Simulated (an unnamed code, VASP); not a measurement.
**Ga in VASP and in the unnamed code**

```
CELL_PARAMETERS angstrom
0.00000 2.04824 2.04824
2.04824 0.00000 2.04824
2.04824 2.04824 0.00000
ATOMIC_POSITIONS crystal
Ga 0.00000 0.00000 0.00000
```

Alike in both runs: functional LDA; k mesh 13 × 13 × 13; occupations fermi-dirac, width 0.1 eV; no spin polarisation.

The unnamed code relaxed the structure, and its values are those at the end. VASP's run is a single point on that final structure, the one shown.

|  | VASP | unnamed code |
| --- | --- | --- |
| version | VASP 6.6.1 | unnamed code |
| potentials or method | VASP PAW LDA potentials, release 64 (Ga_d), cutoff 520 eV | plane waves (420 eV) with PAW, scalar-relativistic |
| valence electrons in the cell | 13 | 13 |

|  | VASP | unnamed code | unnamed code less VASP |
| --- | --- | --- | --- |
| pressure (GPa) | 0.0 | 0.0 | +0.04 |

LDA's correlation is that of Perdew and Zunger in VASP and of Perdew and Wang (1992) in the unnamed code.

Run times:

- unnamed code: 4.1 s of wall time on 2 threads of an Intel Xeon Platinum 8375C (Ice Lake).

Each run was timed once on a shared host, so it is rough. The unnamed code's time covers its whole relaxation, of 5 steps. The unnamed code was a development build.
